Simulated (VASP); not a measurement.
A run of VASP 6.6.1:

The input INCAR:

```
PREC = Accurate ; ENCUT = 450
EDIFF = 1E-7 ; ISMEAR = 0
SIGMA = 0.02 ; LREAL = F
LASPH = T ; NELM = 120
ALGO = Normal ; ISIF = 2
LWAVE = F ; LCHARG = F
LDIPOL = T ; IDIPOL = 3
DIPOL = 0.5 0.5 0.500 ; GGA = PE
IVDW = 12 ; IBRION = 2
NSW = 60 ; EDIFFG = -0.01
GGA_COMPAT = F ; NELMIN = 4
NELMDL = -8
```

Contents of KPOINTS:

```
regular mesh
0
Gamma
  6 6 1
```

The input POSCAR:

```
ZnS
1.0
    4.1033397250      0.0000000000      0.0000000000
    0.0000000000      4.1033397250      0.0000000000
    0.0000000000      0.0000000000     30.0000000000
Zn S
2 2
Direct
    0.0000000000      0.0000000000      0.5000000000
    0.5000000000      0.5000000000      0.5000000000
    0.0000000000      0.5000000000      0.5453403914
    0.5000000000      0.0000000000      0.4546596086
```

Potentials or basis: VASP PAW PBE potentials, release 64 (Zn, S).

Command:

```bash
$ cat potpaw_PBE.64/Zn/POTCAR potpaw_PBE.64/S/POTCAR > POTCAR
$ mpirun -np 1 vasp_std > vasp.out
```

Hardware: 1 thread of Intel Xeon 8259CL, on a shared host.

**Question.** Estimate the wall time of this run.

**Answer.** Wall time 8.7 min on 1 thread of Intel Xeon 8259CL (shared host), peak memory 0.49 GiB. Counts: scf iterations 54, k points 10, ion steps 3.
